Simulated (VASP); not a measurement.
# BeRh3 (Pm-3m) in VASP: single point with r2SCAN

Aim: the single point of BeRh3 with r2SCAN.

All numbers are computed with VASP 6.6.1; they aren't measurements. Logs are shortened: lines on timing, memory, paths and dates and some standing lists are left out, and cuts for length are marked.

### Step 1. The cell of the first run

It takes space group Pm-3m (No. 221, cubic). Conventional cell: a = 3.642 Å, b = 3.642 Å, c = 3.642 Å, α = 90.00°, β = 90.00°, γ = 90.00°. Be (site symmetry m-3m) has 12 Rh at 2.58 Å within 3.4 Å. Within 3.4 Å of Rh (site symmetry 4/mmm) lie 4 Be at 2.58 Å and 8 Rh at 2.58 Å.

### Step 2. Single point, r2SCAN

Contents of POSCAR:

```
BeRh3
1.0
    3.6423240000      0.0000000000      0.0000000000
    0.0000000000      3.6423240000      0.0000000000
    0.0000000000      0.0000000000      3.6423240000
Be Rh
1 3
Direct
    0.0000000000      0.0000000000      0.0000000000
    0.0000000000      0.5000000000      0.5000000000
    0.5000000000      0.0000000000      0.5000000000
    0.5000000000      0.5000000000      0.0000000000
```

Contents of INCAR.step1:

```
  PREC = Accurate
  ENCUT = 660
  ISMEAR = -1
  SIGMA = 0.1
  LREAL = False
  LASPH = True
  NELM = 120
  NBANDS = 32
  GGA = PE
  ALGO = Normal
  EDIFF = 1E-5
  LWAVE = True
  LCHARG = False
  GGA_COMPAT = False
```

Contents of INCAR.step2:

```
  PREC = Accurate
  ENCUT = 660
  EDIFF = 1E-6
  ISMEAR = -1
  SIGMA = 0.1
  LREAL = False
  LASPH = True
  NELM = 120
  ALGO = Normal
  ISIF = 2
  LWAVE = False
  LCHARG = False
  METAGGA = R2SCAN
  LMIXTAU = True
  NBANDS = 32
  ISTART = 1
  GGA_COMPAT = False
```

Contents of KPOINTS:

```
Automatic mesh
0
Gamma
  9 9 9
```

Potentials or basis: VASP PAW PBE potentials, release 64 (Be, Rh_pv).

Command:

```bash
$ cat potpaw_PBE.64/Be/POTCAR potpaw_PBE.64/Rh_pv/POTCAR > POTCAR
$ cp INCAR.step1 INCAR
$ mpirun -np 1 vasp_std > vasp.out
$ cp INCAR.step2 INCAR
$ mpirun -np 1 vasp_std > vasp.out
```

OUTCAR:

```text
PREC = Accurate
   ENCUT = 660
   EDIFF = 1E-6
   ISMEAR = -1
   LREAL = False
   LASPH = True
   NELM = 120
   ISIF = 2
   METAGGA = R2SCAN
   ISTART = 1

 ion  position               nearest neighbor table
   1  0.000  0.000  0.000-   2 2.58   3 2.58   4 2.58   2 2.58   3 2.58   2 2.58   4 2.58   2 2.58
                             3 2.58   4 2.58   3 2.58   4 2.58
   2  0.000  0.500  0.500-   1 2.58   3 2.58   4 2.58   1 2.58   4 2.58   1 2.58   3 2.58   1 2.58
                             3 2.58   4 2.58   4 2.58   3 2.58
   3  0.500  0.000  0.500-   1 2.58   2 2.58   4 2.58   1 2.58   4 2.58   2 2.58   4 2.58   4 2.58
                             1 2.58   2 2.58   1 2.58   2 2.58
   4  0.500  0.500  0.000-   1 2.58   2 2.58   3 2.58   2 2.58   3 2.58   1 2.58   3 2.58   3 2.58
                             1 2.58   2 2.58   2 2.58   1 2.58

  LATTYP: Found a simple cubic cell.
 ALAT       =     3.6423240000

  Lattice vectors:

 A1 = (   3.6423240000,   0.0000000000,   0.0000000000)
 A2 = (   0.0000000000,   3.6423240000,   0.0000000000)
 A3 = (   0.0000000000,   0.0000000000,   3.6423240000)

Analysis of symmetry for initial positions (statically):
=====================================================================
 Subroutine PRICEL returns:
 Original cell was already a primitive cell.

 Routine SETGRP: Setting up the symmetry group for a
 simple cubic supercell.

 Subroutine GETGRP returns: Found 48 space group operations
 (whereof 48 operations were pure point group operations)
 out of a pool of 48 trial point group operations.

The static configuration has the point symmetry O_h .

Analysis of symmetry for dynamics (positions and initial velocities):
=====================================================================
 Subroutine PRICEL returns:
 Original cell was already a primitive cell.

 Routine SETGRP: Setting up the symmetry group for a
 simple cubic supercell.

 Subroutine GETGRP returns: Found 48 space group operations
 (whereof 48 operations were pure point group operations)
 out of a pool of 48 trial point group operations.

The dynamic configuration has the point symmetry O_h .

 Subroutine INISYM returns: Found 48 space group operations
 (whereof 48 operations are pure point group operations),
 and found     1 'primitive' translations

----------------------------------------------------------------------------------------

                                     Primitive cell

  volume of cell :      48.3210

  direct lattice vectors                    reciprocal lattice vectors
     3.642324000  0.000000000  0.000000000     0.274549985  0.000000000  0.000000000
     0.000000000  3.642324000  0.000000000     0.000000000  0.274549985  0.000000000
     0.000000000  0.000000000  3.642324000     0.000000000  0.000000000  0.274549985

  length of vectors
     3.642324000  3.642324000  3.642324000     0.274549985  0.274549985  0.274549985

  position of ions in fractional coordinates (direct lattice)
     0.000000000  0.000000000  0.000000000
     0.000000000  0.500000000  0.500000000
     0.500000000  0.000000000  0.500000000
     0.500000000  0.500000000  0.000000000

  ion indices of the primitive-cell ions
   primitive index   ion index
                 1           1
                 2           2
                 3           3
                 4           4

----------------------------------------------------------------------------------------

 KPOINTS: Automatic mesh

Automatic generation of k-mesh.
 Grid dimensions read from file:
 generate k-points for:    9    9    9

 Generating k-lattice:

  Cartesian coordinates                     Fractional coordinates (reciprocal lattice)
     0.030505554  0.000000000  0.000000000     0.111111111  0.000000000  0.000000000
     0.000000000  0.030505554  0.000000000     0.000000000  0.111111111  0.000000000
     0.000000000  0.000000000  0.030505554     0.000000000  0.000000000  0.111111111

  Length of vectors
     0.030505554  0.030505554  0.030505554

  Shift w.r.t. Gamma in fractional coordinates (k-lattice)
     0.000000000  0.000000000  0.000000000

 Subroutine IBZKPT returns following result:
 ===========================================

 Found     35 irreducible k-points:

 Following reciprocal coordinates:
            Coordinates               Weight
  0.000000  0.000000  0.000000      1.000000
  0.111111  0.000000  0.000000      6.000000
  0.222222  0.000000  0.000000      6.000000
  0.333333  0.000000  0.000000      6.000000
  0.444444  0.000000  0.000000      6.000000
  0.111111  0.111111  0.000000     12.000000
[... 16 lines left out ...]
  0.333333  0.333333  0.111111     24.000000
  0.444444  0.333333  0.111111     48.000000
 [... further k-points ...]
   k-points           NKPTS =     35   k-points in BZ     NKDIM =     35   number of bands    NBANDS=     32
   number of dos      NEDOS =    301   number of ions     NIONS =      4
   total plane-waves  NPLWV =  32768
   dimension x,y,z NGX =    32 NGY =   32 NGZ =   32
   dimension x,y,z NGXF=    64 NGYF=   64 NGZF=   64
   ions per type =               1   3
   NGX,Y,Z   is equivalent  to a cutoff of  14.61, 14.61, 14.61 a.u.
   NGXF,Y,Z  is equivalent  to a cutoff of  29.21, 29.21, 29.21 a.u.
 SYSTEM =  unknown system
   PREC   = accura    normal or accurate (medium, high low for compatibility)
   ISTART =      1    job   : 0-new  1-cont  2-samecut
   ICHARG =      0    charge: 1-file 2-atom 10-const
   ISPIN  =      1    spin polarized calculation?
   LNONCOLLINEAR =      F non collinear calculations
   LSORBIT =      F    spin-orbit coupling
   LASPH  =      T    aspherical Exc in radial PAW
   ENCUT  =  660.0 eV  48.51 Ry    6.96 a.u.   7.63  7.63  7.63*2*pi/ulx,y,z
   NELM   =    120;   NELMIN=  2; NELMDL=  0     # of ELM steps
   EDIFF  = 0.1E-05   stopping-criterion for ELM
   LREAL  =      F    real-space projection
   EDIFFG = 0.1E-04   stopping-criterion for IOM
   NSW    =      0    number of steps for IOM
   IBRION =     -1    ionic relax: 0-MD 1-quasi-New 2-CG
   NFREE  =      0    steps in history (QN), initial steepest desc. (CG)
   ISIF   =      2    stress and relaxation
   ISYM   =      2    0-nonsym 1-usesym 2-fastsym
   POTIM  = 0.5000    time-step for ionic-motion
   TEBEG  =    0.0;   TEEND  =   0.0 temperature during run
   PSTRESS=    0.0 pullay stress
   NELECT =      47.0000    total number of electrons
   NUPDOWN=      -1.0000    fix difference up-down
   EMIN   =  10.00;   EMAX   =-10.00  energy-range for DOS
   EFERMI =   0.00;   METHOD = LEGACY
   ISMEAR =    -1;   SIGMA  =   0.10  broadening in eV -4-tet -1-fermi 0-gaus
   EFERMI_NEDOS =   21; number of points for ismear=-14 and -15
   IALGO  =     38    algorithm
   IMIX   =      4    mixing-type and parameters
     AMIX     =   0.40;   BMIX     =  1.00
     AMIX_MAG =   1.60;   BMIX_MAG =  1.00
  volume/ion in A,a.u.               =      12.08        81.52
  Fermi-wavevector in a.u.,A,eV,Ry     =   1.622042  3.065216 35.797222  2.631022
  Thomas-Fermi vector in A             =   2.715720
   LORBIT       =      0    0 simple, 1 ext, 2 COOP (PROOUT), +10 PAW based schemes
   METAGGA = R2SCAN    functional components
   LHFCALC =     F    Hartree Fock is set to
   AEXX    =    0.0000 exact exchange contribution
   IVDW    =     0    specifies the selected vdW correction
   LEPSILON=     F    determine dielectric tensor
   LRPA    =     F    only Hartree local field effects (RPA)
 non-spin polarized calculation
  energy-cutoff  :      660.00
  volume of cell :       48.32
 maximum number of plane-waves:      1881
 NGX is ok and might be reduce to    32

 number of electron      47.0000003 magnetization

 Free energy of the ion-electron system (eV)
  ---------------------------------------------------
  ext. energy  EPLUGINS =         0.00000000
  ---------------------------------------------------
  free energy    TOTEN  =       -77.05601550 eV

  energy without entropy =      -76.93440023  energy(sigma->0) =      -76.99520786

 E-fermi :  11.1762     XC(G=0): -14.6706

 val. band max:       11.1621966734   @ k =   0.4444   0.3333   0.2222
 cond. band min:      11.1878920952   @ k =   0.1111   0.1111   0.0000
 fundamental gap:      0.0256954218
 Fermi energy:        11.1761992526

 k-point     1 :       0.0000    0.0000    0.0000
  band No.  band energies     occupation
      1     -37.1700      2.00000
      2     -37.1700      2.00000
      3     -37.1700      2.00000
      4     -36.6128      2.00000
      5     -36.6128      2.00000
      6     -36.6128      2.00000
[... 24 lines left out ...]
     31      22.5944      0.00000
     32      22.5944      0.00000

 k-point     2 :       0.1111    0.0000    0.0000
  band No.  band energies     occupation
      1     -37.1564      2.00000
      2     -37.1564      2.00000
      3     -37.1481      2.00000
      4     -36.6173      2.00000
      5     -36.6173      2.00000
      6     -36.6145      2.00000
[... 24 lines left out ...]
     31      22.7413      0.00000
     32      22.7413      0.00000

 k-point     3 :       0.2222    0.0000    0.0000
  band No.  band energies     occupation
      1     -37.1193      2.00000
      2     -37.1193      2.00000
      3     -37.0844      2.00000
      4     -36.6318      2.00000
      5     -36.6318      2.00000
      6     -36.6188      2.00000
[... 24 lines left out ...]
     31      22.7604      0.00000
     32      22.7604      0.00000

 k-point     4 :       0.3333    0.0000    0.0000
  band No.  band energies     occupation
      1     -37.0699      2.00000
      2     -37.0699      2.00000
      3     -36.9847      2.00000
      4     -36.6568      2.00000
      5     -36.6568      2.00000
      6     -36.6237      2.00000
[... 24 lines left out ...]
     31      22.0238      0.00000
     32      22.6224      0.00000

 k-point     5 :       0.4444    0.0000    0.0000
  band No.  band energies     occupation
      1     -37.0311      2.00000
      2     -37.0311      2.00000
      3     -36.8595      2.00000
      4     -36.7154      2.00000
      5     -36.6812      2.00000
      6     -36.6812      2.00000
[... 584 lines left out ...]
     31      22.2103      0.00000
     32      23.3292      0.00000

 k-point    22 :       0.4444    0.2222    0.1111
  band No.  band energies     occupation
      1     -37.1604      2.00000
      2     -36.9267      2.00000
      3     -36.8884      2.00000
      4     -36.8122      2.00000
      5     -36.7613      2.00000
      6     -36.5863      2.00000
[... 24 lines left out ...]
     31      21.9024      0.00000
     32      23.7621      0.00000

 k-point    23 :       0.3333    0.3333    0.1111
  band No.  band energies     occupation
      1     -37.2001      2.00000
      2     -36.9536      2.00000
      3     -36.8657      2.00000
      4     -36.8317      2.00000
      5     -36.7097      2.00000
      6     -36.6356      2.00000
[... 24 lines left out ...]
     31      22.6193      0.00000
     32      22.9109      0.00000

 k-point    24 :       0.4444    0.3333    0.1111
  band No.  band energies     occupation
      1     -37.1982      2.00000
      2     -36.9937      2.00000
      3     -36.8426      2.00000
      4     -36.8137      2.00000
      5     -36.7466      2.00000
      6     -36.5885      2.00000
[... 24 lines left out ...]
     31      22.4049      0.00000
     32      23.5520      0.00000

 [... further k-points ...]

------------------------ aborting loop because EDIFF is reached ----------------------------------------

  FORCE on cell =-STRESS in cart. coord.  units (eV):
  Direction    XX          YY          ZZ          XY          YZ          ZX
  --------------------------------------------------------------------------------------
  -------------------------------------------------------------------------------------
  Total        4.4760657      4.4760657      4.4760657     -0.0000000     -0.0000000      0.0000000
  in kB      148.4127837    148.4127837    148.4127837     -0.0000000     -0.0000000      0.0000000
  external PRESSURE =     148.4127837 kB  Pullay stress =       0.0000000 kB

 VOLUME and BASIS-vectors are now :
 -----------------------------------------------------------------------------
  energy-cutoff  :      660.00
  volume of cell :       48.32
      direct lattice vectors                 reciprocal lattice vectors
     3.642324000  0.000000000  0.000000000     0.274549985  0.000000000  0.000000000
     0.000000000  3.642324000  0.000000000     0.000000000  0.274549985  0.000000000
     0.000000000  0.000000000  3.642324000     0.000000000  0.000000000  0.274549985

 POSITION                                       TOTAL-FORCE (eV/Angst)
 -----------------------------------------------------------------------------------
      0.00000      0.00000      0.00000         0.000000      0.000000      0.000000
      0.00000      1.82116      1.82116         0.000000      0.000000      0.000000
      1.82116      0.00000      1.82116         0.000000      0.000000      0.000000
      1.82116      1.82116      0.00000         0.000000      0.000000      0.000000
 -----------------------------------------------------------------------------------
    total drift:                                0.000000     -0.000000     -0.000000

  FREE ENERGIE OF THE ION-ELECTRON SYSTEM (eV)
  ---------------------------------------------------
  free  energy   TOTEN  =       -77.0560154953 eV

  energy  without entropy=      -76.9344002291  energy(sigma->0) =      -76.99520786
```

It took 4.1 min on 1 thread of Intel Xeon 8481C, shared host; peak memory 0.22 GiB.

What came out:

```yaml
Free_energy: -77.0560 eV
Pressure: 14.8 GPa
Band_gap_on_the_k_mesh: zero (an odd number of electrons rules out a gap without spin polarisation)
```

Caveat: the cell stands under pressure; the PAW data sets were made with another functional, which shifts forces and pressure a little.

The gap in the log of VASP goes by the Fermi energy; the results here count the filled bands.